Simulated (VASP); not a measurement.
Here is a VASP 6.6.1 calculation.

POSCAR

```
In2AsN
1.0
    3.8857293516      0.0000000000      0.0000000000
   -1.9428646758      3.3651403307      0.0000000000
    0.0000000000      0.0000000000      6.5723245600
N As In
1 1 2
Direct
    0.6666666667      0.3333333333      0.0019160996
    0.3333333333      0.6666666667      0.4898705545
    0.6666666667      0.3333333333      0.6723088923
    0.3333333333      0.6666666667      0.0859044537
```

INCAR.step1

```
PREC = Accurate
ENCUT = 520
ISMEAR = -1
SIGMA = 0.02
LREAL = False
LASPH = True
NELM = 100
NBANDS = 26
GGA = PE
ALGO = Normal
EDIFF = 1E-4
LWAVE = True
LCHARG = False
```

INCAR.step2

```
PREC = Accurate
ENCUT = 520
EDIFF = 1E-7
ISMEAR = -1
SIGMA = 0.02
LREAL = False
LASPH = True
NELM = 100
ALGO = Normal
ISIF = 2
LWAVE = False
LCHARG = False
METAGGA = R2SCAN
LMIXTAU = True
NBANDS = 26
ISTART = 1
```

File KPOINTS:

```
regular mesh
0
Gamma
  6 6 4
```

Potentials or basis: VASP PAW PBE potentials, release 64 (N, As, In_d).

Command:

```console
$ cat potpaw_PBE.64/N/POTCAR potpaw_PBE.64/As/POTCAR potpaw_PBE.64/In_d/POTCAR > POTCAR
$ cp INCAR.step1 INCAR
$ mpirun -np 1 vasp_std > vasp.out
$ cp INCAR.step2 INCAR
$ mpirun -np 1 vasp_std > vasp.out
```

**Question.** Predict the band gap on the k mesh.

**Answer.** Zero (band 18 reaches 6.05 eV, above the bottom of band 19 at 5.66 eV).

**Question.** Predict the largest force.

**Answer.** 0.036 eV/Å.

**Question.** Predict the pressure.

**Answer.** 0.1 GPa.

Forces in eV/Å, atoms in the order of the input:
```
N    0.000  0.000  0.011
As   0.000  0.000  0.010
In   0.000  0.000 -0.036
In   0.000  0.000  0.015
```

Caveat: the PAW data sets were made with another functional, which shifts forces and pressure a little; spin-orbit coupling is left out, which moves the levels of the heavy elements.

The r2SCAN single point behind this (4 atoms in its input) took 2.8 min on one MPI rank of Intel Xeon 6975P-C (Granite Rapids). The host was shared with other jobs.
